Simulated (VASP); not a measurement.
# CsSnI3 (Pm-3m) in VASP: further runs, part 2 of 2

VASP 6.6.1.

## Step 4: Single point, PBEsol (43.39 Å³/atom)

This run uses another cell than the first one, of 43.39 Å³/atom.

Input file INCAR:

```
SYSTEM = CsSnI3
  ALGO = Normal
  EDIFF = 1E-7
  ENCUT = 520
  GGA = PS
  ISIF = 2
  ISMEAR = 0
  LASPH = .TRUE.
  LCHARG = .FALSE.
  LREAL = .FALSE.
  LWAVE = .FALSE.
  NBANDS = 30
  NELM = 100
  PREC = Accurate
  SIGMA = 0.01
```

Input file KPOINTS:

```
k-points
0
G
  6 6 6
  0 0 0
```

Input file POSCAR:

```
CsSnI3
1.0
    6.0088513463      0.0000000000      0.0000000000
    0.0000000000      6.0088513463      0.0000000000
    0.0000000000      0.0000000000      6.0088513463
Cs Sn I
1 1 3
Direct
    0.0000000000      0.0000000000      0.0000000000
    0.5000000000      0.5000000000      0.5000000000
    0.0000000000      0.5000000000      0.5000000000
    0.5000000000      0.0000000000      0.5000000000
    0.5000000000      0.5000000000      0.0000000000
```

Potentials or basis: VASP PAW PBE potentials, release 64 (Cs_sv, Sn_d, I).

Launch:

```bash
cat potpaw_PBE.64/Cs_sv/POTCAR potpaw_PBE.64/Sn_d/POTCAR potpaw_PBE.64/I/POTCAR > POTCAR
mpirun -np 1 vasp_std > vasp.out
```

OUTCAR:

```text
SYSTEM = CsSnI3
   EDIFF = 1E-7
   ENCUT = 520
   GGA = PS
   ISIF = 2
   ISMEAR = 0
   LASPH = .TRUE.
   LREAL = .FALSE.
   NELM = 100
   PREC = Accurate

 ion  position               nearest neighbor table
   1  0.000  0.000  0.000-
   2  0.500  0.500  0.500-   3 3.00   4 3.00   5 3.00   5 3.00   4 3.00   3 3.00
   3  0.000  0.500  0.500-   2 3.00   2 3.00
   4  0.500  0.000  0.500-   2 3.00   2 3.00
   5  0.500  0.500  0.000-   2 3.00   2 3.00

  LATTYP: Found a simple cubic cell.
 ALAT       =     6.0088513463

  Lattice vectors:

 A1 = (   6.0088513463,   0.0000000000,   0.0000000000)
 A2 = (   0.0000000000,   6.0088513463,   0.0000000000)
 A3 = (   0.0000000000,   0.0000000000,   6.0088513463)

Analysis of symmetry for initial positions (statically):
=====================================================================
 Subroutine PRICEL returns:
 Original cell was already a primitive cell.

 Routine SETGRP: Setting up the symmetry group for a
 simple cubic supercell.

 Subroutine GETGRP returns: Found 48 space group operations
 (whereof 48 operations were pure point group operations)
 out of a pool of 48 trial point group operations.

The static configuration has the point symmetry O_h .

Analysis of symmetry for dynamics (positions and initial velocities):
=====================================================================
 Subroutine PRICEL returns:
 Original cell was already a primitive cell.

 Routine SETGRP: Setting up the symmetry group for a
 simple cubic supercell.

 Subroutine GETGRP returns: Found 48 space group operations
 (whereof 48 operations were pure point group operations)
 out of a pool of 48 trial point group operations.

The dynamic configuration has the point symmetry O_h .

 Subroutine INISYM returns: Found 48 space group operations
 (whereof 48 operations are pure point group operations),
 and found     1 'primitive' translations

----------------------------------------------------------------------------------------

                                     Primitive cell

  volume of cell :     216.9574

  direct lattice vectors                    reciprocal lattice vectors
     6.008851346  0.000000000  0.000000000     0.166421158  0.000000000  0.000000000
     0.000000000  6.008851346  0.000000000     0.000000000  0.166421158  0.000000000
     0.000000000  0.000000000  6.008851346     0.000000000  0.000000000  0.166421158

  length of vectors
     6.008851346  6.008851346  6.008851346     0.166421158  0.166421158  0.166421158

  position of ions in fractional coordinates (direct lattice)
     0.000000000  0.000000000  0.000000000
     0.500000000  0.500000000  0.500000000
     0.000000000  0.500000000  0.500000000
     0.500000000  0.000000000  0.500000000
     0.500000000  0.500000000  0.000000000

  ion indices of the primitive-cell ions
   primitive index   ion index
                 1           1
                 2           2
                 3           3
                 4           4
                 5           5

----------------------------------------------------------------------------------------

 KPOINTS: k-points

Automatic generation of k-mesh.
 Grid dimensions read from file:
 generate k-points for:    6    6    6

 Generating k-lattice:

  Cartesian coordinates                     Fractional coordinates (reciprocal lattice)
     0.027736860  0.000000000  0.000000000     0.166666667  0.000000000  0.000000000
     0.000000000  0.027736860  0.000000000     0.000000000  0.166666667  0.000000000
     0.000000000  0.000000000  0.027736860     0.000000000  0.000000000  0.166666667

  Length of vectors
     0.027736860  0.027736860  0.027736860

  Shift w.r.t. Gamma in fractional coordinates (k-lattice)
     0.000000000  0.000000000  0.000000000

 Subroutine IBZKPT returns following result:
 ===========================================

 Found     20 irreducible k-points:

 Following reciprocal coordinates:
            Coordinates               Weight
  0.000000  0.000000  0.000000      1.000000
  0.166667  0.000000  0.000000      6.000000
  0.333333  0.000000  0.000000      6.000000
  0.500000  0.000000  0.000000      3.000000
  0.166667  0.166667  0.000000     12.000000
  0.333333  0.166667  0.000000     24.000000
[... 12 lines left out ...]
  0.500000  0.500000  0.333333      6.000000
  0.500000  0.500000  0.500000      1.000000
   k-points           NKPTS =     20   k-points in BZ     NKDIM =     20   number of bands    NBANDS=     30
   number of dos      NEDOS =    301   number of ions     NIONS =      5
   total plane-waves  NPLWV = 110592
   dimension x,y,z NGX =    48 NGY =   48 NGZ =   48
   dimension x,y,z NGXF=    96 NGYF=   96 NGZF=   96
   ions per type =               1   1   3
   NGX,Y,Z   is equivalent  to a cutoff of  13.28, 13.28, 13.28 a.u.
   NGXF,Y,Z  is equivalent  to a cutoff of  26.56, 26.56, 26.56 a.u.
 SYSTEM =  CsSnI3
   PREC   = accura    normal or accurate (medium, high low for compatibility)
   ISTART =      0    job   : 0-new  1-cont  2-samecut
   ICHARG =      2    charge: 1-file 2-atom 10-const
   ISPIN  =      1    spin polarized calculation?
   LNONCOLLINEAR =      F non collinear calculations
   LSORBIT =      F    spin-orbit coupling
   LASPH  =      T    aspherical Exc in radial PAW
   ENCUT  =  520.0 eV  38.22 Ry    6.18 a.u.  11.17 11.17 11.17*2*pi/ulx,y,z
   NELM   =    100;   NELMIN=  2; NELMDL= -5     # of ELM steps
   EDIFF  = 0.1E-06   stopping-criterion for ELM
   LREAL  =      F    real-space projection
   EDIFFG = 0.1E-05   stopping-criterion for IOM
   NSW    =      0    number of steps for IOM
   IBRION =     -1    ionic relax: 0-MD 1-quasi-New 2-CG
   NFREE  =      0    steps in history (QN), initial steepest desc. (CG)
   ISIF   =      2    stress and relaxation
   ISYM   =      2    0-nonsym 1-usesym 2-fastsym
   POTIM  = 0.5000    time-step for ionic-motion
   TEBEG  =    0.0;   TEEND  =   0.0 temperature during run
   PSTRESS=    0.0 pullay stress
   NELECT =      44.0000    total number of electrons
   NUPDOWN=      -1.0000    fix difference up-down
   EMIN   =  10.00;   EMAX   =-10.00  energy-range for DOS
   EFERMI =   0.00;   METHOD = LEGACY
   ISMEAR =     0;   SIGMA  =   0.01  broadening in eV -4-tet -1-fermi 0-gaus
   EFERMI_NEDOS =   21; number of points for ismear=-14 and -15
   IALGO  =     38    algorithm
   IMIX   =      4    mixing-type and parameters
     AMIX     =   0.40;   BMIX     =  1.00
     AMIX_MAG =   1.60;   BMIX_MAG =  1.00
  volume/ion in A,a.u.               =      43.39       292.82
  Fermi-wavevector in a.u.,A,eV,Ry     =   0.961836  1.817606 12.587132  0.925128
  Thomas-Fermi vector in A             =   2.091242
   LORBIT       =      0    0 simple, 1 ext, 2 COOP (PROOUT), +10 PAW based schemes
   GGA     = PS    functional components
   LHFCALC =     F    Hartree Fock is set to
   AEXX    =    0.0000 exact exchange contribution
   IVDW    =     0    specifies the selected vdW correction
   LEPSILON=     F    determine dielectric tensor
   LRPA    =     F    only Hartree local field effects (RPA)
 non-spin polarized calculation
 Gauss-broadening in eV      SIGMA  =   0.01
  energy-cutoff  :      520.00
  volume of cell :      216.96
 maximum number of plane-waves:      5904
 NGX is ok and might be reduce to    48

 number of electron      44.0000005 magnetization

 Free energy of the ion-electron system (eV)
  ---------------------------------------------------
  ext. energy  EPLUGINS =         0.00000000
  ---------------------------------------------------
  free energy    TOTEN  =       -15.02381304 eV

  energy without entropy =      -15.02374162  energy(sigma->0) =      -15.02377733

 E-fermi :   3.8603     XC(G=0):  -8.1053

 val. band max:        3.3281295507   @ k =   0.5000   0.5000   0.3333
 cond. band min:       3.8633409139   @ k =   0.5000   0.5000   0.5000
 fundamental gap:      0.5352113632
 Fermi energy:         3.8602952121

 k-point     1 :       0.0000    0.0000    0.0000
  band No.  band energies     occupation
      1     -18.6832      2.00000
      2     -18.3395      2.00000
      3     -18.3395      2.00000
      4     -18.3017      2.00000
      5     -18.3017      2.00000
      6     -18.3017      2.00000
[... 649 lines left out ...]
     29       7.4238      0.00000
     30       8.7491      0.00000

------------------------ aborting loop because EDIFF is reached ----------------------------------------

  FORCE on cell =-STRESS in cart. coord.  units (eV):
  Direction    XX          YY          ZZ          XY          YZ          ZX
  --------------------------------------------------------------------------------------
  -------------------------------------------------------------------------------------
  Total        1.7736084      1.7736084      1.7736084     -0.0000000     -0.0000000      0.0000000
  in kB       13.0976665     13.0976665     13.0976665     -0.0000000     -0.0000000      0.0000000
  external PRESSURE =      13.0976665 kB  Pullay stress =       0.0000000 kB

 VOLUME and BASIS-vectors are now :
 -----------------------------------------------------------------------------
  energy-cutoff  :      520.00
  volume of cell :      216.96
      direct lattice vectors                 reciprocal lattice vectors
     6.008851346  0.000000000  0.000000000     0.166421158  0.000000000  0.000000000
     0.000000000  6.008851346  0.000000000     0.000000000  0.166421158  0.000000000
     0.000000000  0.000000000  6.008851346     0.000000000  0.000000000  0.166421158

 POSITION                                       TOTAL-FORCE (eV/Angst)
 -----------------------------------------------------------------------------------
      0.00000      0.00000      0.00000         0.000000      0.000000      0.000000
      3.00443      3.00443      3.00443         0.000000      0.000000      0.000000
      0.00000      3.00443      3.00443         0.000000      0.000000      0.000000
      3.00443      0.00000      3.00443         0.000000      0.000000      0.000000
      3.00443      3.00443      0.00000         0.000000      0.000000      0.000000
 -----------------------------------------------------------------------------------
    total drift:                                0.000000     -0.000000     -0.000000

  FREE ENERGIE OF THE ION-ELECTRON SYSTEM (eV)
  ---------------------------------------------------
  free  energy   TOTEN  =       -15.0238130377 eV

  energy  without entropy=      -15.0237416199  energy(sigma->0) =      -15.02377733
```

OSZICAR:

```text
N       E                     dE             d eps       ncg     rms          rms(c)
DAV:   1     0.351863156677E+03    0.35186E+03   -0.18517E+04  1200   0.136E+03
DAV:   2     0.287885980831E+02   -0.32307E+03   -0.30998E+03  1380   0.288E+02
DAV:   3    -0.133748594280E+02   -0.42163E+02   -0.41803E+02  1424   0.115E+02
DAV:   4    -0.151270750954E+02   -0.17522E+01   -0.17476E+01  1516   0.274E+01
DAV:   5    -0.151874523202E+02   -0.60377E-01   -0.60361E-01  1790   0.477E+00    0.550E+00
DAV:   6    -0.150364353802E+02    0.15102E+00   -0.24878E-01  1612   0.296E+00    0.351E+00
DAV:   7    -0.150249087556E+02    0.11527E-01   -0.21849E-01  1612   0.210E+00    0.741E-01
DAV:   8    -0.150234438283E+02    0.14649E-02   -0.37062E-02  1428   0.127E+00    0.305E-01
DAV:   9    -0.150237085098E+02   -0.26468E-03   -0.24051E-03  1512   0.391E-01    0.572E-02
DAV:  10    -0.150237804608E+02   -0.71951E-04   -0.30583E-04  1588   0.120E-01    0.258E-02
DAV:  11    -0.150238215082E+02   -0.41047E-04   -0.20952E-04  1486   0.100E-01    0.325E-02
DAV:  12    -0.150238139321E+02    0.75761E-05   -0.28201E-05  1534   0.346E-02    0.181E-02
DAV:  13    -0.150238129548E+02    0.97726E-06   -0.63240E-06  1526   0.148E-02    0.477E-03
DAV:  14    -0.150238130377E+02   -0.82846E-07   -0.36303E-07  1476   0.410E-03
   1 F= -.15023813E+02 E0= -.15023777E+02  d E =-.714177E-04
```

stdout:

```text
POSCAR found type information on POSCAR CsSnI
 POSCAR found :  3 types and       5 ions
 scaLAPACK will be used
 -----------------------------------------------------------------------------
|                                                                             |
|                                                                             |
|     You enforced a specific xc type in the INCAR file but a different       |
|     I HOPE YOU KNOW WHAT YOU ARE DOING!                                     |
|                                                                             |
 -----------------------------------------------------------------------------

 LDA part: xc-table for (Slater+PW92), standard interpolation
 POSCAR, INCAR and KPOINTS ok, starting setup
 FFT: planning ... GRIDC
 FFT: planning ... GRID_SOFT
 FFT: planning ... GRID
 WAVECAR not read
 entering main loop
```

It took 66 s on 1 thread of Intel Xeon 6975P-C (Granite Rapids), shared host; peak memory 0.39 GiB.

Results:

| Quantity | Value |
| --- | --- |
| Free energy | -15.0238 eV |
| Pressure | 1.3 GPa |
| Band gap on the k mesh | zero (filled and empty bands touch) |

Levels at points of the mesh, in eV from the Fermi level:
| k point | band 18 | band 19 | band 20 | band 21 | band 22 | band 23 | band 24 | band 25 | band 26 | band 27 |
| --- | --- | --- | --- | --- | --- | --- | --- | --- | --- | --- |
| (0.00, 0.00, 0.00) | -2.83 | -2.83 | -2.61 | -2.61 | -2.61 | 1.75 | 2.50 | 2.50 | 2.83 | 2.83 |
| (0.50, 0.00, 0.00) | -3.12 | -3.06 | -2.78 | -2.78 | -1.72 | 0.86 | 3.50 | 3.50 | 3.70 | 3.73 |
| (0.50, 0.50, 0.00) | -3.23 | -3.23 | -2.96 | -2.12 | -0.76 | 0.52 | 0.52 | 3.83 | 4.03 | 4.05 |
| (0.50, 0.50, 0.50) | -2.94 | -2.10 | -2.10 | -2.10 | 0.00 | 0.00 | 0.00 | 0.21 | 2.49 | 3.56 |

Caveat: semilocal functionals underestimate gaps, and a narrow one can read as zero; the PAW data sets were made with another functional, which shifts forces and pressure a little; spin-orbit coupling is left out, which moves the levels of the heavy elements.

## Step 5: Single point, PBEsol (44.78 Å³/atom)

This run uses another cell than the first one, of 44.78 Å³/atom.

Input file INCAR:

```
SYSTEM = CsSnI3
ALGO = Normal
EDIFF = 1E-6
ENCUT = 520
GGA = PS
ISIF = 2
ISMEAR = 0
LASPH = .True.
LCHARG = .False.
LREAL = .False.
LWAVE = .False.
NBANDS = 30
NELM = 60
PREC = Accurate
SIGMA = 0.01
```

Input file KPOINTS:

```
k-points
0
Gamma
  6 6 6
  0 0 0
```

POSCAR, as its differences from that of step 4:

```diff
@@ -2,5 +2,5 @@
 1.0
-    6.0088513463      0.0000000000      0.0000000000
-    0.0000000000      6.0088513463      0.0000000000
-    0.0000000000      0.0000000000      6.0088513463
+    6.0721070615      0.0000000000      0.0000000000
+    0.0000000000      6.0721070615      0.0000000000
+    0.0000000000      0.0000000000      6.0721070615
 Cs Sn I
```

Launch:

```bash
cat potpaw_PBE.64/Cs_sv/POTCAR potpaw_PBE.64/Sn_d/POTCAR potpaw_PBE.64/I/POTCAR > POTCAR
mpirun -np 1 vasp_std > vasp.out
```

It took 75 s on 1 thread of Intel Xeon 6975P-C (Granite Rapids), shared host; peak memory 0.4 GiB.

The run converged. Its results:

| Property | Result |
| --- | --- |
| Free energy | -15.0653 eV |
| Pressure | 0.6 GPa |
| Band gap on the k mesh | zero (filled and empty bands touch) |

Levels at points of the mesh, in eV from the Fermi level:
```csv
k point,band 18,band 19,band 20,band 21,band 22,band 23,band 24,band 25,band 26,band 27
"(0.00, 0.00, 0.00)",-2.76,-2.76,-2.55,-2.55,-2.55,1.76,2.59,2.59,2.92,2.92
"(0.50, 0.00, 0.00)",-3.03,-2.96,-2.71,-2.71,-1.76,0.84,3.46,3.52,3.76,3.81
"(0.50, 0.50, 0.00)",-3.12,-3.12,-2.90,-2.09,-0.86,0.51,0.51,3.85,3.92,4.05
"(0.50, 0.50, 0.50)",-2.89,-2.07,-2.07,-2.07,0.00,0.00,0.00,0.05,2.54,3.60
```

Caveat: semilocal functionals underestimate gaps, and a narrow one can read as zero; the PAW data sets were made with another functional, which shifts forces and pressure a little; spin-orbit coupling is left out, which moves the levels of the heavy elements.

## Step 6: Summary

```tsv
cell	gap on the mesh (eV)	pressure (GPa)
a = 5.878 Å, 5 atoms	none	3.2
a = 5.944 Å, 5 atoms	none	2.2
a = 6.009 Å, 5 atoms	none	1.3
a = 6.072 Å, 5 atoms	none	0.6
```

Alike in all rows: task single point; level PBEsol; potentials or basis VASP PAW PBE potentials, release 64 (Cs_sv, Sn_d, I); no spin polarisation; k mesh 6 × 6 × 6; cutoff (eV) 520; smearing gaussian 0.01 eV.

Caveats: semilocal functionals underestimate gaps, and a narrow one can read as zero; the PAW data sets were made with another functional, which shifts forces and pressure a little; spin-orbit coupling is left out, which moves the levels of the heavy elements; the cell stands under pressure (at least some runs).

Absolute energies hang on the potentials; compare differences alone.

The gap in the log of VASP goes by the Fermi energy; the results here count the filled bands.